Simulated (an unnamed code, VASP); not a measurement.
Two plane-wave programs on K

INCAR

```
ALGO     = Normal         # electronic algorithm
EDIFF    = 1E-6           # SCF threshold, eV
ENCUT    = 520            # plane-wave cutoff, eV
ISIF     = 2              # what is computed and relaxed
ISMEAR   = -1             # smearing method
LASPH    = T              # aspherical terms in the spheres
LCHARG   = F              # write CHGCAR
LREAL    = F              # projectors in reciprocal space
LWAVE    = F              # write WAVECAR
NBANDS   = 16             # bands
NELM     = 80             # most SCF steps
PREC     = Accurate       # precision mode
SIGMA    = 0.1            # smearing width, eV
```

KPOINTS

```
k-points
0
Gamma
  9 9 5
```

The input POSCAR:

```
K
1.0
    4.3215957962      0.0000000000      0.0000000000
   -2.1607978981      3.7426117444      0.0000000000
    0.0000000000      0.0000000000      7.0368819378
K
2
Direct
    0.3333333333      0.6666666667      0.2500000000
    0.6666666667      0.3333333333      0.7500000000
```

Input for the unnamed code:

```yaml
crystal:
  lattice:
    - [4.3215957962, 0.0, 0.0]
    - [-2.1607978981, 3.7426117444, 0.0]
    - [0.0, 0.0, 7.0368819378]
  atoms:
    - { symbol: K, position: [0.3333333333, 0.6666666667, 0.25] }
    - { symbol: K, position: [0.6666666667, 0.3333333333, 0.75] }
hamiltonian:
  xc: lda
  pseudopotentials:
    kind: paw
    paw:
      K: "pseudopotentials/K.paw"
basis:
  ecutwfc: 420
  fft_grid_basis: typed
kpoints:
  mp_grid: { grid: [9, 9, 5], shift: [0, 0, 0] }
magnetization:
  spin_polarized: false
scf:
  occupations: { method: fermi_dirac, width: 0.1 }
  lower_state_search: "off"
output:
  stress: true
```

Alike in both runs: task single point; functional LDA; k mesh 9 × 9 × 5; occupations fermi-dirac, width 0.1 eV; no spin polarisation.

|  | VASP | unnamed code |
| --- | --- | --- |
| version | VASP 6.6.1 | unnamed code |
| potentials or method | VASP PAW LDA potentials, release 64 (K_sv), cutoff 520 eV | plane waves (420 eV) with PAW, scalar-relativistic |
| valence electrons in the cell | 18 | 18 |

```csv
,VASP,unnamed code,unnamed code less VASP
pressure (GPa),0.7,0.7,+0.02
"traceless stress, the component that is largest in VASP (GPa)",0.08,0.08,+0.001
```

LDA's correlation is that of Perdew and Zunger in VASP and of Perdew and Wang (1992) in the unnamed code.
